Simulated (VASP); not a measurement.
HfC (rocksalt type), 2 atoms in the cell. The structure is cubic, space group Fm-3m (No. 225). The conventional cell has a = 4.008 Å, b = 4.008 Å, c = 4.008 Å, α = 90.00°, β = 90.00°, γ = 90.00°. Hf (site symmetry m-3m) has 6 C at 2.00 Å within 2.7 Å. C (site symmetry m-3m) has 6 Hf at 2.00 Å within 2.7 Å. 

* Program: VASP 6.6.1
* Task: single point
* Functional: PBE
* Potentials or basis: VASP PAW PBE potentials, release 64 (Hf_pv, C)
* Cutoff: 600 eV
* k mesh: 17 × 17 × 17
* Occupations: fermi-dirac, width 0.1 eV
* Spin: no spin polarisation
* Dipole correction: no
* Further INCAR settings: ALGO = Normal; EDIFF = 1e-06; NBANDS = 14

Potentials or basis: VASP PAW PBE potentials, release 64 (Hf_pv, C).

The run is started by

```bash
$ cat potpaw_PBE.64/Hf_pv/POTCAR potpaw_PBE.64/C/POTCAR > POTCAR
$ mpirun -np 1 vasp_std > vasp.out
```

Hardware: 1 thread of Intel Xeon 8481C, on a shared host.

Question: Estimate the wall time of this run.

Answer: It took 29 s on 1 thread of Intel Xeon 8481C, with other jobs on the host, peak memory 0.18 GiB. Counts: scf iterations 11, k points 165.
